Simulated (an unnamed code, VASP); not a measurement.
**GaAs: VASP beside the unnamed code**

File INCAR:

```
  PREC = Accurate
  ENCUT = 400
  EDIFF = 1E-6
  ISMEAR = 0
  SIGMA = 0.02
  LREAL = False
  LASPH = True
  NELM = 120
  ALGO = Normal
  ISIF = 2
  LWAVE = False
  LCHARG = False
  LDIPOL = True
  IDIPOL = 3
  DIPOL = 0.5 0.5 0.500
  GGA = PE
  NBANDS = 16
  GGA_COMPAT = False
  NELMDL = -8
```

Contents of KPOINTS:

```
Automatic mesh
0
Gamma
  9 9 1
```

POSCAR

```
GaAs
1.0
    4.2480000000      0.0000000000      0.0000000000
   -2.1240000000      3.6788759153      0.0000000000
    0.0000000000      0.0000000000     28.0000000000
Ga As
1 1
Direct
    0.3333333333      0.6666666667      0.5076607143
    0.6666666667      0.3333333333      0.4923392857
```

Input for the unnamed code:

```yaml
crystal:
  lattice:
    - [4.248, 0.0, 0.0]
    - [-2.124, 3.6788759153, 0.0]
    - [0.0, 0.0, 28.0]
  atoms:
    - { symbol: Ga, position: [0.3333333333, 0.6666666667, 0.5076607143] }
    - { symbol: As, position: [0.6666666667, 0.3333333333, 0.4923392857] }
  periodic: [true, true, false]
basis:
  ecutwfc: 420
kpoints:
  mp_grid: { grid: [9, 9, 1] }
hamiltonian:
  xc: pbe
  pseudopotentials: { kind: paw, paw: { folder: soft_1 } }
scf:
  occupations: { method: gaussian, width: 0.02 }
output:
  forces: true
  stress: true
  eigenvalues: true
```

Alike in both runs: task single point; functional PBE; k mesh 9 × 9 × 1; occupations gaussian, width 0.02 eV; no spin polarisation.

|  | VASP | unnamed code |
| --- | --- | --- |
| version | VASP 6.6.1 | unnamed code |
| potentials or method | VASP PAW PBE potentials, release 64 (Ga_d, As), cutoff 400 eV | scalar-relativistic, plane waves, PAW |
| valence electrons in the cell | 18 | 28 |

The unnamed code gave:

* gap on the k mesh at the Fermi level (eV): none
* rms of the force components (eV/Å): 0.051

Task: Which values does VASP return?

Result: gap on the k mesh at the Fermi level (eV): none; rms of the force components (eV/Å): 0.054.

Atom by atom the forces differ by 0.003 eV/Å (rms over components). A gap of «none» marks a metal or a gap that the smearing closes. VASP's potentials hold 18 valence electrons a cell and the unnamed code's 28, so a difference there can come from the potentials and not from the codes.

Run times:

|  | VASP | unnamed code |
| --- | --- | --- |
| wall time | not given | 18 s |
| run on | 1 core | 1 thread |
| processor | Intel Xeon 8259CL | Arm Neoverse N1 |
| launch command | `mpirun -np 1 vasp_std > vasp.out` | `dft run input.yaml --threads 1 --pin off --max-ram 3072MiB --backend cpu --events-out ev --progress --plain --runs-dir out` |

Each run was timed once on a host shared with other jobs, which can slow it. A run may also have computed things that aren't shown. The unnamed code was a development build.
